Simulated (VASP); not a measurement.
Input of a VASP 6.6.1 run:

Contents of INCAR:

```
ALGO = Normal
DIPOL = 0.5 0.5 0.382
EDIFF = 1E-6
ENCUT = 400
GGA = PE
GGA_COMPAT = False
IDIPOL = 3
ISIF = 2
ISMEAR = 0
IVDW = 12
LASPH = True
LCHARG = False
LDIPOL = True
LREAL = False
LWAVE = False
NBANDS = 26
NELM = 120
NELMDL = -8
PREC = Accurate
SIGMA = 0.05
```

The input KPOINTS:

```
k-points
0
Gamma
  6 6 1
```

POSCAR

```
GaSb
1.0
    4.3491655207      0.0000000000      0.0000000000
   -2.1745827604      3.7664878262      0.0000000000
    0.0000000000      0.0000000000     18.9102906451
Ga Sb
2 2
Direct
    0.3333333333      0.6666666667      0.2752546442
    1.5555555556     -0.5555555556      0.5251262834
    0.6666666667      0.3333333333      0.2379656709
    1.2222222222     -0.2222222222      0.4878373102
```

Potentials or basis: VASP PAW PBE potentials, release 64 (Ga_d, Sb).

Run with:

```sh
$ cat potpaw_PBE.64/Ga_d/POTCAR potpaw_PBE.64/Sb/POTCAR > POTCAR
$ mpirun -np 1 vasp_std > vasp.out
```

Question: Estimate the band gap on the k mesh.

Answer: 0.26 eV.

Question: Predict the dispersion energy per atom.

Answer: -0.185 eV.

Question: What does it give for the largest force?

Answer: 0.172 eV/Å.

Forces on the atoms (eV/Å):
```
Ga  -0.015  0.009  0.171
Ga   0.001 -0.001 -0.004
Sb   0.008 -0.005  0.001
Sb   0.005 -0.003 -0.169
```

Caveat: the cell differs from its parent crystal (layers slid over each other); semilocal functionals underestimate gaps, and a narrow one can read as zero; spin-orbit coupling is left out, which moves the levels of the heavy elements.

Time and hardware: the PBE+D3(BJ) single point behind this (4 atoms in its input) took 2.7 min of wall time on one MPI rank of Intel Xeon 8481C. The host was shared with other jobs.
